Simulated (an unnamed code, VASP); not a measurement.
# CsI in VASP and in the unnamed code

```
CELL_PARAMETERS angstrom
0.00000 3.90508 3.90508
3.90508 0.00000 3.90508
3.90508 3.90508 0.00000
ATOMIC_POSITIONS crystal
Cs 0.00000 0.00000 0.00000
I 0.50000 0.50000 0.50000
```

Alike in both runs: task single point; functional PBE; k mesh 4 × 4 × 4; occupations gaussian, width 0.1 eV; no spin polarisation.

```csv
,VASP,unnamed code
version,VASP 6.6.1,unnamed code
potentials or method,"VASP PAW PBE potentials, release 64 (Cs_sv, I), cutoff 500 eV","scalar-relativistic, plane waves, PAW"
valence electrons in the cell,16,26
```

|  | VASP | unnamed code | unnamed code less VASP |
| --- | --- | --- | --- |
| gap on the k mesh at the Fermi level (eV) | 3.90 | 3.91 | +0.010 |
| least direct gap on the mesh (eV) | 3.90 | 3.91 | +0.010 |
| pressure (GPa) | 0.2 | 0.2 | -0.02 |

With one functional, cell and mesh, what is left measures potentials, basis and numerics. VASP's potentials hold 16 valence electrons a cell and the unnamed code's 26, so a difference there can come from the potentials and not from the codes.

Spin-orbit coupling is off throughout.

Cost of the runs:

|  | VASP | unnamed code |
| --- | --- | --- |
| wall time | not given | 1.7 s |
| run on | 1 core | 1 thread |
| processor | Intel Xeon Platinum 8259CL (Skylake/Cascade Lake) | not recorded |
| launch command | `mpirun -np 1 vasp_std > vasp.out` | `dft run input.yaml --threads 1 --pin off --max-ram 2560MiB --backend cpu --events-out ev --progress --plain --runs-dir out` |

Each time is that of a single run on a host shared with other jobs, which can slow it. A time includes anything else that the run computed. The unnamed code was a development build. These times show the scale of the cost.
